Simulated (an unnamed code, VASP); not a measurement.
## One calculation of Cs3S, two programs

```
CELL_PARAMETERS angstrom
5.68085 0.00000 0.00000
0.00000 5.68085 0.00000
0.00000 0.00000 5.68085
ATOMIC_POSITIONS crystal
Cs 0.00000 0.50000 0.50000
Cs 0.50000 0.00000 0.50000
Cs 0.50000 0.50000 0.00000
S 0.00000 0.00000 0.00000
```

Alike in both runs: functional PBE; k mesh 10 × 10 × 10; occupations gaussian, width 0.1 eV; no spin polarisation.

The unnamed code relaxed the structure, and its values are those at the end. VASP's run is a single point on that final structure, the one shown.

|  | VASP | unnamed code |
| --- | --- | --- |
| version | VASP 6.6.1 | unnamed code |
| potentials or method | VASP PAW PBE potentials, release 64 (Cs_sv, S) | scalar-relativistic, plane waves, PAW |
| plane-wave cutoff (eV) | 520 | 420 |
| valence electrons in the cell | 33 | 33 |

The unnamed code gave:

* gap on the k mesh at the Fermi level (eV): none
* pressure (GPa): 0.0

**Question.** Estimate VASP's values.

**Answer.** gap on the k mesh at the Fermi level (eV): none; pressure (GPa): 0.1.

A gap of «none» marks a metal or a gap that the smearing closes. With one functional, cell and mesh, what is left measures potentials, basis and numerics.

Neither program's run includes spin-orbit coupling.

Cost of the runs:

- unnamed code: 71 s of wall time on 1 thread of an Arm Neoverse V2, started by `dft run input.yaml --threads 1 --pin off --max-ram 2560MiB --backend cpu --events-out ev --progress --plain --runs-dir out`.

Each run was timed once on a shared host, so it is rough. The unnamed code's time covers its whole relaxation, of 5 steps. The unnamed code was a development build. These times show the scale of the cost.
